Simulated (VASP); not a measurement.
Write the native input for VASP 6.6.1 that does the following.

```yaml
Task: single point
Functional: PBE
Potentials_or_basis: VASP PAW PBE potentials, release 64 (Sn_d, Se)
Cutoff: 520 eV
k_mesh: 12 × 12 × 4
Occupations: fermi-dirac, width 0.02 eV
Spin: no spin polarisation
Dipole_correction: no
Further_INCAR_settings: ALGO = Normal; EDIFF = 1e-06; NBANDS = 20
```

The structure of SnSe2 lies in POSCAR:

```
SnSe2
1.0
    3.9016523066      0.0000000000      0.0000000000
   -1.9508261533      3.3126764845      0.0000000000
    0.0000000000      0.0000000000      6.2270791596
Sn Se
1 2
Direct
    0.0000000000      0.0000000000      0.0000000000
    0.3335326775      0.6670653551      0.2514316567
    0.6664673225      0.3329346449      0.7485683433
```

This cell differs from its parent crystal: uniaxial x strain +2.0%.

These files were run (other wordings do the same):

INCAR

```
  PREC = Accurate
  ENCUT = 520
  EDIFF = 1E-6
  ISMEAR = -1
  SIGMA = 0.02
  LREAL = False
  LASPH = True
  NELM = 60
  ALGO = Normal
  ISIF = 2
  LWAVE = False
  LCHARG = True
  GGA = PE
  LELF = True
  LVHAR = True
  NBANDS = 20
```

KPOINTS

```
Automatic mesh
0
Gamma
  12 12 4
```

Potentials or basis: VASP PAW PBE potentials, release 64 (Sn_d, Se).

Launch:

```console
$ cat potpaw_PBE.64/Sn_d/POTCAR potpaw_PBE.64/Se/POTCAR > POTCAR
$ mpirun -np 1 vasp_std > vasp.out
```

Results of the run:

```
Pressure               : 1.9 GPa
Largest force          : 0.257 eV/Å
Band gap on the k mesh : 0.59 eV (least direct gap 0.93 eV)
```

Caveat: the cell differs from its parent crystal (uniaxial x strain +2.0%); semilocal functionals underestimate gaps, and a narrow one can read as zero; spin-orbit coupling is left out, which moves the levels of the heavy elements; this functional lacks dispersion, which binds layers or chains, so the pressure and a relaxed spacing across them are unreliable.

Run time: 110 s on 1 thread of Intel(R) Xeon(R) Platinum 8488C (Sapphire Rapids) (shared host), peak memory 0.38 GiB.
